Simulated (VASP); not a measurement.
Here is a VASP 6.6.1 calculation.

Contents of INCAR:

```
ALGO = Normal ; EDIFF = 1E-6
ENCUT = 500 ; GGA = PE
GGA_COMPAT = F ; ISIF = 2
ISMEAR = 0 ; LASPH = T
LCHARG = T ; LELF = T
LREAL = F ; LVHAR = T
LWAVE = F ; NBANDS = 74
NELM = 120 ; PREC = Accurate
SIGMA = 0.1
```

Contents of KPOINTS:

```
k-points
0
Gamma
  4 4 2
```

Contents of POSCAR:

```
Zr2TaGe2
1.0
    5.0500040336      0.0000000000      0.0000000000
    0.7561672594      5.1140778572      0.0000000000
    0.0056392821      0.0219067894     10.2729256520
Zr Ta Ge
4 2 4
Direct
    0.9593404088      0.0072119495      0.7566465827
    0.0902494665      0.9821311869      0.2477282383
    0.0130847639      0.5035875634      0.9954928002
    0.0530980498      0.4959264968      0.5022624618
    0.2840860053      0.4650625737      0.7531682878
    0.7740459318      0.5174968113      0.2485436640
    0.7752093169      0.5373831174      0.7433500804
    0.2848622922      0.4544451679      0.2417017677
    0.8402046306      0.0245583782      0.0139772759
    0.9258191343      0.0121967549      0.4971288413
```

Potentials or basis: VASP PAW PBE potentials, release 64 (Zr_sv, Ta_pv, Ge_d).

Run with:

```sh
$ cat potpaw_PBE.64/Zr_sv/POTCAR potpaw_PBE.64/Ta_pv/POTCAR potpaw_PBE.64/Ge_d/POTCAR > POTCAR
$ mpirun -np 1 vasp_std > vasp.out
```

Question: Estimate the largest force.

Answer: 0.648 eV/Å.

Question: Estimate the band gap on the k mesh.

Answer: Zero (bands 63 and 64 overlap by 0.54 eV).

Forces in eV/Å, atoms in the order of the input:
```
Zr   0.028 -0.113 -0.039
Zr   0.027 -0.045  0.100
Zr   0.045 -0.097 -0.128
Zr   0.090 -0.045 -0.194
Ta  -0.048 -0.054  0.275
Ta   0.117  0.005  0.094
Ge  -0.015  0.138 -0.078
Ge   0.142 -0.056  0.059
Ge  -0.160  0.170  0.511
Ge  -0.225  0.099 -0.600
```

Caveat: spin-orbit coupling is left out, which moves the levels of the heavy elements.

Cost: the PBE single point behind this (10 atoms in its input) took 9.9 min of wall time on one MPI rank of virtual AMD Turin. The host was shared, so the time is rough.
